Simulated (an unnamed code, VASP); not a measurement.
This is a calculation of MgF2 for VASP 6.6.1.

The input INCAR:

```
PREC = Accurate
ENCUT = 600
EDIFF = 1E-6
ISMEAR = -1
SIGMA = 0.05
LREAL = False
LASPH = True
NELM = 120
ALGO = Normal
ISIF = 2
LWAVE = False
LCHARG = False
GGA = PE
NBANDS = 25
GGA_COMPAT = False
```

KPOINTS

```
Automatic mesh
0
Gamma
  6 6 9
```

File POSCAR:

```
MgF2
1.0
    4.6250000000      0.0000000000      0.0000000000
    0.0000000000      4.6250000000      0.0000000000
    0.0000000000      0.0000000000      3.0520000000
Mg F
2 4
Direct
    0.4994910000      0.4985560000      0.4925730000
   -0.0028540000     -0.0062610000     -0.0127030000
    0.8048910000      0.1985220000      0.5040820000
    0.6980190000      0.6804440000     -0.0058140000
    0.2001710000      0.7943200000      0.4948130000
    0.3048420000      0.3036370000      0.0056820000
```

Potentials or basis: VASP PAW PBE potentials, release 64 (Mg, F).

Command:

```sh
$ cat potpaw_PBE.64/Mg/POTCAR potpaw_PBE.64/F/POTCAR > POTCAR
$ mpirun -np 1 vasp_std > vasp.out
```

Q: Translate it to the unnamed code. Potentials there: unnamed-code PAW.

A: As run (the cutoff follows the program's own potentials):

File input.yaml:

```yaml
crystal:
  lattice:
    - [4.625, 0.0, 0.0]
    - [0.0, 4.625, 0.0]
    - [0.0, 0.0, 3.052]
  atoms:
    - { symbol: Mg, position: [0.499491, 0.498556, 0.492573] }
    - { symbol: Mg, position: [-0.002854, -0.006261, -0.012703] }
    - { symbol: F, position: [0.804891, 0.198522, 0.504082] }
    - { symbol: F, position: [0.698019, 0.680444, -0.005814] }
    - { symbol: F, position: [0.200171, 0.79432, 0.494813] }
    - { symbol: F, position: [0.304842, 0.303637, 0.005682] }
hamiltonian:
  xc: pbe
  pseudopotentials: { kind: paw }
kpoints:
  mp_grid: { grid: [6, 6, 9] }
scf:
  occupations: { method: fermi_dirac, width: 0.05 }
output:
  forces: true
  stress: true
  eigenvalues: true
```

Potentials or basis: unnamed-code PAW.

The run is started by

```bash
$ dft run input.yaml --threads 2 --pin off --max-ram 5120MiB --backend cpu --events-out ev --progress --plain --runs-dir out
```

Both were run:

|  | VASP | unnamed code | unnamed code less VASP |
| --- | --- | --- | --- |
| gap on the k mesh at the Fermi level (eV) | 7.07 | 7.11 | +0.039 |
| least direct gap on the mesh (eV) | 7.07 | 7.11 | +0.039 |
| pressure (GPa) | 3.8 | 4.9 | +1.06 |
| traceless stress, the component that is largest in VASP (GPa) | 0.43 | 0.43 | 0.000 |
| rms of the force components (eV/Å) | 0.274 | 0.273 | -0.0014 |

Atom by atom the forces differ by 0.002 eV/Å (rms over components). VASP's potentials hold 32 valence electrons a cell and the unnamed code's 48, so a difference there can come from the potentials and not from the codes.

Noted on the unnamed code's run: odd divisions of the mesh miss points on the zone boundary, where band edges often lie, so the gap on the mesh can be too wide.

Time and hardware:

|  | VASP | unnamed code |
| --- | --- | --- |
| wall time | not given | 9.8 s |
| run on | 1 core | 2 threads |
| processor | Intel Xeon Platinum 8375C (Ice Lake) | Intel Xeon at 2.7 GHz |
| launch command | `mpirun -np 1 vasp_std > vasp.out` | `dft run input.yaml --threads 2 --pin off --max-ram 5120MiB --backend cpu --events-out ev --progress --plain --runs-dir out` |

Each time is that of a single run on a host shared with other jobs, which can slow it. A time includes anything else that the run computed. The unnamed code was a development build. These times show the scale of the cost.
